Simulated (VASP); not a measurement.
Wanted: the native input for a VASP 6.6.1 run.

| Property | Result |
| --- | --- |
| Task | relaxation of cell and atoms |
| Functional | PBE |
| Potentials or basis | VASP PAW PBE potentials, release 64 (Ca_sv, Zr_sv, N) |
| Cutoff | 600 eV |
| k mesh | 6 × 6 × 2 |
| Occupations | gaussian, width 0.1 eV |
| Spin | no spin polarisation |
| Dipole correction | no |
| Further INCAR settings | ALGO = Normal; EDIFF = 1e-07; IBRION = 2; EDIFFG = -0.04; NSW = 90; ISIF = 3 |

The structure of Ca3Zr2N lies in POSCAR:

```
Ca3Zr2N
1.0
    3.3231093800      0.0000000000      0.0000000000
    0.0000000000      3.3231093800      0.0000000000
    0.0000000000      0.0000000000     10.0611632700
Ca Zr N
3 2 1
Direct
    0.0000000000      0.0000000000      0.8390681100
    0.0000000000      0.0000000000      0.1609318900
    0.0000000000      0.0000000000      0.5000000000
    0.5000000000      0.5000000000      0.3248246900
    0.5000000000      0.5000000000      0.6751753100
    0.5000000000      0.5000000000      0.0000000000
```

The cell was generated, and may not be a known phase.

The input as run:

INCAR

```
SYSTEM = Ca3Zr2N
PREC = Accurate ; ENCUT = 600
EDIFF = 1E-7 ; ISMEAR = 0
SIGMA = 0.1 ; LREAL = .False.
LASPH = .True. ; NELM = 60
ALGO = Normal ; ISIF = 3
LWAVE = .False. ; LCHARG = .False.
GGA = PE ; IBRION = 2
NSW = 90 ; EDIFFG = -0.04
```

KPOINTS

```
regular mesh
0
Gamma
  6 6 2
  0 0 0
```

Potentials or basis: VASP PAW PBE potentials, release 64 (Ca_sv, Zr_sv, N).

Launch:

```console
$ cat potpaw_PBE.64/Ca_sv/POTCAR potpaw_PBE.64/Zr_sv/POTCAR potpaw_PBE.64/N/POTCAR > POTCAR
$ mpirun -np 1 vasp_std > vasp.out
```

It gave:

```
Relaxed volume                        : 22.95 Å³/atom
Relaxed cell                          : a = 3.109 Å, b = 3.109 Å, c = 14.251 Å, α = 90.00°, β = 90.00°, γ = 90.00°
Space group after relaxing (to 0.1 Å) : P4/mmm (No. 123)
Pressure after relaxing               : 0.1 GPa
Largest force after relaxing          : 0.035 eV/Å
Band gap on the k mesh                : zero (an odd number of electrons rules out a gap without spin polarisation)
```

Caveat: the volume moved by over 15 % at a fixed basis, so the end points are rough.

Wall time 38 min on 1 thread of Oxide Virtual Turin-like Processor, on a shared host, peak memory 0.27 GiB.
